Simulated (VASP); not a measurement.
# Li4Zr3O (Pm-3m) in VASP: single point with PBE

Aim: the single point of Li4Zr3O with PBE.

All numbers are computed with VASP 6.6.1; they aren't measurements. Logs are shortened: lines on timing, memory, paths and dates and some standing lists are left out, and cuts for length are marked.

## (1) The cell of the first run

It takes space group Pm-3m (No. 221, cubic). Conventional cell: a = 5.023 Å, b = 5.023 Å, c = 5.023 Å, α = 90.00°, β = 90.00°, γ = 90.00°. Li (site symmetry m-3m) has 6 Li at 2.51 Å within 3.3 Å. Li (site symmetry 4/mmm) has 2 Li at 2.51 Å and 4 Zr at 2.51 Å within 3.3 Å. Within 3.3 Å of Zr (site symmetry 4/mmm) lie 4 Li at 2.51 Å and 2 O at 2.51 Å. Within 3.3 Å of O (site symmetry m-3m) lie 6 Zr at 2.51 Å.

## (2) Single point, PBE

File INCAR:

```
SYSTEM = Li4Zr3O
ALGO = Normal
EDIFF = 1E-6
ENCUT = 750
GGA = PE
GGA_COMPAT = .FALSE.
ISIF = 2
ISMEAR = 0
LASPH = .TRUE.
LCHARG = .FALSE.
LREAL = .FALSE.
LWAVE = .FALSE.
NBANDS = 37
NELM = 120
PREC = Accurate
SIGMA = 0.2
```

File KPOINTS:

```
k-points
0
G
  4 4 4
  0 0 0
```

File POSCAR:

```
Li4Zr3O
1.0
    5.0227966968      0.0000000000      0.0000000000
    0.0000000000      5.0227966968      0.0000000000
    0.0000000000      0.0000000000      5.0227966968
Li Zr O
4 3 1
Direct
    0.0000000000      0.0000000000      0.0000000000
    0.5000000000      0.0000000000      0.0000000000
    0.0000000000      0.5000000000      0.0000000000
    0.0000000000      0.0000000000      0.5000000000
    0.5000000000      0.0000000000      0.5000000000
    0.5000000000      0.5000000000      0.0000000000
    0.0000000000      0.5000000000      0.5000000000
    0.5000000000      0.5000000000      0.5000000000
```

Potentials or basis: VASP PAW PBE potentials, release 64 (Li_sv, Zr_sv, O).

Command:

```
cat potpaw_PBE.64/Li_sv/POTCAR potpaw_PBE.64/Zr_sv/POTCAR potpaw_PBE.64/O/POTCAR > POTCAR
mpirun -np 1 vasp_std > vasp.out
```

OUTCAR:

```text
SYSTEM = Li4Zr3O
   EDIFF = 1E-6
   ENCUT = 750
   GGA = PE
   ISIF = 2
   ISMEAR = 0
   LASPH = .TRUE.
   LREAL = .FALSE.
   NELM = 120
   PREC = Accurate

 ion  position               nearest neighbor table
   1  0.000  0.000  0.000-   2 2.51   3 2.51   4 2.51   4 2.51   3 2.51   2 2.51
   2  0.500  0.000  0.000-   1 2.51   5 2.51   6 2.51   5 2.51   6 2.51   1 2.51
   3  0.000  0.500  0.000-   1 2.51   6 2.51   7 2.51   7 2.51   1 2.51   6 2.51
   4  0.000  0.000  0.500-   1 2.51   5 2.51   7 2.51   1 2.51   7 2.51   5 2.51
   5  0.500  0.000  0.500-   2 2.51   4 2.51   8 2.51   2 2.51   8 2.51   4 2.51   6 3.55   6 3.55
                             7 3.55   6 3.55   6 3.55   7 3.55   7 3.55   7 3.55
   6  0.500  0.500  0.000-   2 2.51   3 2.51   8 2.51   8 2.51   2 2.51   3 2.51   7 3.55   7 3.55
                             5 3.55   5 3.55   5 3.55   5 3.55   7 3.55   7 3.55
   7  0.000  0.500  0.500-   3 2.51   4 2.51   8 2.51   3 2.51   4 2.51   8 2.51   6 3.55   5 3.55
                             5 3.55   5 3.55   6 3.55   6 3.55   6 3.55   5 3.55
   8  0.500  0.500  0.500-   5 2.51   6 2.51   7 2.51   6 2.51   5 2.51   7 2.51

  LATTYP: Found a simple cubic cell.
 ALAT       =     5.0227966968

  Lattice vectors:

 A1 = (   5.0227966968,   0.0000000000,   0.0000000000)
 A2 = (   0.0000000000,   5.0227966968,   0.0000000000)
 A3 = (   0.0000000000,   0.0000000000,   5.0227966968)

Analysis of symmetry for initial positions (statically):
=====================================================================
 Subroutine PRICEL returns:
 Original cell was already a primitive cell.

 Routine SETGRP: Setting up the symmetry group for a
 simple cubic supercell.

 Subroutine GETGRP returns: Found 48 space group operations
 (whereof 48 operations were pure point group operations)
 out of a pool of 48 trial point group operations.

The static configuration has the point symmetry O_h .

Analysis of symmetry for dynamics (positions and initial velocities):
=====================================================================
 Subroutine PRICEL returns:
 Original cell was already a primitive cell.

 Routine SETGRP: Setting up the symmetry group for a
 simple cubic supercell.

 Subroutine GETGRP returns: Found 48 space group operations
 (whereof 48 operations were pure point group operations)
 out of a pool of 48 trial point group operations.

The dynamic configuration has the point symmetry O_h .

 Subroutine INISYM returns: Found 48 space group operations
 (whereof 48 operations are pure point group operations),
 and found     1 'primitive' translations

----------------------------------------------------------------------------------------

                                     Primitive cell

  volume of cell :     126.7176

  direct lattice vectors                    reciprocal lattice vectors
     5.022796697  0.000000000  0.000000000     0.199092271  0.000000000  0.000000000
     0.000000000  5.022796697  0.000000000     0.000000000  0.199092271  0.000000000
     0.000000000  0.000000000  5.022796697     0.000000000  0.000000000  0.199092271

  length of vectors
     5.022796697  5.022796697  5.022796697     0.199092271  0.199092271  0.199092271

  position of ions in fractional coordinates (direct lattice)
     0.000000000  0.000000000  0.000000000
     0.500000000  0.000000000  0.000000000
     0.000000000  0.500000000  0.000000000
     0.000000000  0.000000000  0.500000000
     0.500000000  0.000000000  0.500000000
     0.500000000  0.500000000  0.000000000
     0.000000000  0.500000000  0.500000000
     0.500000000  0.500000000  0.500000000

  ion indices of the primitive-cell ions
   primitive index   ion index
                 1           1
                 2           2
                 3           3
                 4           4
                 5           5
                 6           6
                 7           7
                 8           8

----------------------------------------------------------------------------------------

 KPOINTS: k-points

Automatic generation of k-mesh.
 Grid dimensions read from file:
 generate k-points for:    4    4    4

 Generating k-lattice:

  Cartesian coordinates                     Fractional coordinates (reciprocal lattice)
     0.049773068  0.000000000  0.000000000     0.250000000  0.000000000  0.000000000
     0.000000000  0.049773068  0.000000000     0.000000000  0.250000000  0.000000000
     0.000000000  0.000000000  0.049773068     0.000000000  0.000000000  0.250000000

  Length of vectors
     0.049773068  0.049773068  0.049773068

  Shift w.r.t. Gamma in fractional coordinates (k-lattice)
     0.000000000  0.000000000  0.000000000

 Subroutine IBZKPT returns following result:
 ===========================================

 Found     10 irreducible k-points:

 Following reciprocal coordinates:
            Coordinates               Weight
  0.000000  0.000000  0.000000      1.000000
  0.250000  0.000000  0.000000      6.000000
  0.500000  0.000000  0.000000      3.000000
  0.250000  0.250000  0.000000     12.000000
  0.500000  0.250000  0.000000     12.000000
  0.500000  0.500000  0.000000      3.000000
  0.250000  0.250000  0.250000      8.000000
  0.500000  0.250000  0.250000     12.000000
  0.500000  0.500000  0.250000      6.000000
  0.500000  0.500000  0.500000      1.000000
   k-points           NKPTS =     10   k-points in BZ     NKDIM =     10   number of bands    NBANDS=     37
   number of dos      NEDOS =    301   number of ions     NIONS =      8
   total plane-waves  NPLWV = 110592
   dimension x,y,z NGX =    48 NGY =   48 NGZ =   48
   dimension x,y,z NGXF=    96 NGYF=   96 NGZF=   96
   ions per type =               4   3   1
   NGX,Y,Z   is equivalent  to a cutoff of  15.89, 15.89, 15.89 a.u.
   NGXF,Y,Z  is equivalent  to a cutoff of  31.77, 31.77, 31.77 a.u.
 SYSTEM =  Li4Zr3O
   PREC   = accura    normal or accurate (medium, high low for compatibility)
   ISTART =      0    job   : 0-new  1-cont  2-samecut
   ICHARG =      2    charge: 1-file 2-atom 10-const
   ISPIN  =      1    spin polarized calculation?
   LNONCOLLINEAR =      F non collinear calculations
   LSORBIT =      F    spin-orbit coupling
   LASPH  =      T    aspherical Exc in radial PAW
   ENCUT  =  750.0 eV  55.12 Ry    7.42 a.u.  11.22 11.22 11.22*2*pi/ulx,y,z
   NELM   =    120;   NELMIN=  2; NELMDL= -5     # of ELM steps
   EDIFF  = 0.1E-05   stopping-criterion for ELM
   LREAL  =      F    real-space projection
   EDIFFG = 0.1E-04   stopping-criterion for IOM
   NSW    =      0    number of steps for IOM
   IBRION =     -1    ionic relax: 0-MD 1-quasi-New 2-CG
   NFREE  =      0    steps in history (QN), initial steepest desc. (CG)
   ISIF   =      2    stress and relaxation
   ISYM   =      2    0-nonsym 1-usesym 2-fastsym
   POTIM  = 0.5000    time-step for ionic-motion
   TEBEG  =    0.0;   TEEND  =   0.0 temperature during run
   PSTRESS=    0.0 pullay stress
   NELECT =      54.0000    total number of electrons
   NUPDOWN=      -1.0000    fix difference up-down
   EMIN   =  10.00;   EMAX   =-10.00  energy-range for DOS
   EFERMI =   0.00;   METHOD = LEGACY
   ISMEAR =     0;   SIGMA  =   0.20  broadening in eV -4-tet -1-fermi 0-gaus
   EFERMI_NEDOS =   21; number of points for ismear=-14 and -15
   IALGO  =     38    algorithm
   IMIX   =      4    mixing-type and parameters
     AMIX     =   0.40;   BMIX     =  1.00
     AMIX_MAG =   1.60;   BMIX_MAG =  1.00
  volume/ion in A,a.u.               =      15.84       106.89
  Fermi-wavevector in a.u.,A,eV,Ry     =   1.231952  2.328052 20.649643  1.517706
  Thomas-Fermi vector in A             =   2.366741
   LORBIT       =      0    0 simple, 1 ext, 2 COOP (PROOUT), +10 PAW based schemes
   GGA     = PE    functional components
   LHFCALC =     F    Hartree Fock is set to
   AEXX    =    0.0000 exact exchange contribution
   IVDW    =     0    specifies the selected vdW correction
   LEPSILON=     F    determine dielectric tensor
   LRPA    =     F    only Hartree local field effects (RPA)
 non-spin polarized calculation
 Gauss-broadening in eV      SIGMA  =   0.20
  energy-cutoff  :      750.00
  volume of cell :      126.72
 maximum number of plane-waves:      5940
 NGX is ok and might be reduce to    48

 number of electron      54.0000001 magnetization

 Free energy of the ion-electron system (eV)
  ---------------------------------------------------
  ext. energy  EPLUGINS =         0.00000000
  ---------------------------------------------------
  free energy    TOTEN  =       -37.25031704 eV

  energy without entropy =      -37.08085301  energy(sigma->0) =      -37.16558502

 E-fermi :   6.0393     XC(G=0): -10.0451

 val. band max:        6.0212023347   @ k =   0.5000   0.2500   0.2500
 cond. band min:       6.0625830265   @ k =   0.5000   0.2500   0.0000
 fundamental gap:      0.0413806918
 Fermi energy:         6.0393286008

 k-point     1 :       0.0000    0.0000    0.0000
  band No.  band energies     occupation
      1     -42.9562      2.00000
      2     -42.9106      2.00000
      3     -42.9106      2.00000
      4     -39.5726      2.00000
      5     -39.5627      2.00000
      6     -39.5627      2.00000
[... 29 lines left out ...]
     36       9.1408      0.00000
     37       9.9996      0.00000

 k-point     2 :       0.2500    0.0000    0.0000
  band No.  band energies     occupation
      1     -42.9497      2.00000
      2     -42.9161      2.00000
      3     -42.9096      2.00000
      4     -39.5724      2.00000
      5     -39.5644      2.00000
      6     -39.5624      2.00000
[... 29 lines left out ...]
     36       9.1418      0.00000
     37       9.4353      0.00000

 k-point     3 :       0.5000    0.0000    0.0000
  band No.  band energies     occupation
      1     -42.9392      2.00000
      2     -42.9257      2.00000
      3     -42.9087      2.00000
      4     -39.5728      2.00000
      5     -39.5662      2.00000
      6     -39.5613      2.00000
[... 29 lines left out ...]
     36       9.4482      0.00000
     37       9.7513      0.00000

 k-point     4 :       0.2500    0.2500    0.0000
  band No.  band energies     occupation
      1     -42.9440      2.00000
      2     -42.9172      2.00000
      3     -42.9124      2.00000
      4     -39.5719      2.00000
      5     -39.5647      2.00000
      6     -39.5637      2.00000
[... 29 lines left out ...]
     36       9.0647      0.00000
     37       9.2812      0.00000

 k-point     5 :       0.5000    0.2500    0.0000
  band No.  band energies     occupation
      1     -42.9343      2.00000
      2     -42.9247      2.00000
      3     -42.9127      2.00000
      4     -39.5724      2.00000
      5     -39.5661      2.00000
      6     -39.5630      2.00000
[... 29 lines left out ...]
     36       8.6812      0.00000
     37       9.5350      0.00000

 k-point     6 :       0.5000    0.5000    0.0000
  band No.  band energies     occupation
      1     -42.9238      2.00000
      2     -42.9238      2.00000
      3     -42.9222      2.00000
      4     -39.5731      2.00000
      5     -39.5647      2.00000
      6     -39.5647      2.00000
[... 29 lines left out ...]
     36       9.2099      0.00000
     37       9.2099      0.00000

 k-point     7 :       0.2500    0.2500    0.2500
  band No.  band energies     occupation
      1     -42.9391      2.00000
      2     -42.9163      2.00000
      3     -42.9163      2.00000
      4     -39.5706      2.00000
      5     -39.5655      2.00000
      6     -39.5655      2.00000
[... 29 lines left out ...]
     36       9.2190      0.00000
     37       9.4226      0.00000

 k-point     8 :       0.5000    0.2500    0.2500
  band No.  band energies     occupation
      1     -42.9306      2.00000
      2     -42.9238      2.00000
      3     -42.9154      2.00000
      4     -39.5707      2.00000
      5     -39.5672      2.00000
      6     -39.5647      2.00000
[... 29 lines left out ...]
     36       9.3457      0.00000
     37       9.4699      0.00000

 k-point     9 :       0.5000    0.5000    0.2500
  band No.  band energies     occupation
      1     -42.9229      2.00000
      2     -42.9229      2.00000
      3     -42.9221      2.00000
      4     -39.5707      2.00000
      5     -39.5665      2.00000
      6     -39.5665      2.00000
[... 29 lines left out ...]
     36       9.2366      0.00000
     37       9.3056      0.00000

 k-point    10 :       0.5000    0.5000    0.5000
  band No.  band energies     occupation
      1     -42.9220      2.00000
      2     -42.9220      2.00000
      3     -42.9220      2.00000
      4     -39.5682      2.00000
      5     -39.5682      2.00000
      6     -39.5682      2.00000
[... 29 lines left out ...]
     36       9.4102      0.00000
     37       9.4109      0.00000

------------------------ aborting loop because EDIFF is reached ----------------------------------------

  FORCE on cell =-STRESS in cart. coord.  units (eV):
  Direction    XX          YY          ZZ          XY          YZ          ZX
  --------------------------------------------------------------------------------------
  -------------------------------------------------------------------------------------
  Total        0.5600940      0.5600940      0.5600940     -0.0000000      0.0000000      0.0000000
  in kB        7.0816535      7.0816535      7.0816535     -0.0000000      0.0000000      0.0000000
  external PRESSURE =       7.0816535 kB  Pullay stress =       0.0000000 kB

 VOLUME and BASIS-vectors are now :
 -----------------------------------------------------------------------------
  energy-cutoff  :      750.00
  volume of cell :      126.72
      direct lattice vectors                 reciprocal lattice vectors
     5.022796697  0.000000000  0.000000000     0.199092271  0.000000000  0.000000000
     0.000000000  5.022796697  0.000000000     0.000000000  0.199092271  0.000000000
     0.000000000  0.000000000  5.022796697     0.000000000  0.000000000  0.199092271

 POSITION                                       TOTAL-FORCE (eV/Angst)
 -----------------------------------------------------------------------------------
      0.00000      0.00000      0.00000         0.000000      0.000000      0.000000
      2.51140      0.00000      0.00000         0.000000      0.000000      0.000000
      0.00000      2.51140      0.00000         0.000000      0.000000      0.000000
      0.00000      0.00000      2.51140         0.000000      0.000000      0.000000
      2.51140      0.00000      2.51140         0.000000      0.000000      0.000000
      2.51140      2.51140      0.00000         0.000000      0.000000      0.000000
      0.00000      2.51140      2.51140         0.000000      0.000000      0.000000
      2.51140      2.51140      2.51140         0.000000      0.000000      0.000000
 -----------------------------------------------------------------------------------
    total drift:                                0.000000      0.000000     -0.000000

  FREE ENERGIE OF THE ION-ELECTRON SYSTEM (eV)
  ---------------------------------------------------
  free  energy   TOTEN  =       -37.2503170401 eV

  energy  without entropy=      -37.0808530057  energy(sigma->0) =      -37.16558502
```

Run time: 85 s. Hardware: 1 thread of Intel Xeon (Emerald Rapids), shared host; peak memory 0.35 GiB.

What came out:

```yaml
Free_energy: -37.2503 eV
Pressure: 0.7 GPa
Band_gap_on_the_k_mesh: zero (bands 27 and 28 overlap by 0.58 eV)
```

The gap in the log of VASP goes by the Fermi energy; the results here count the filled bands.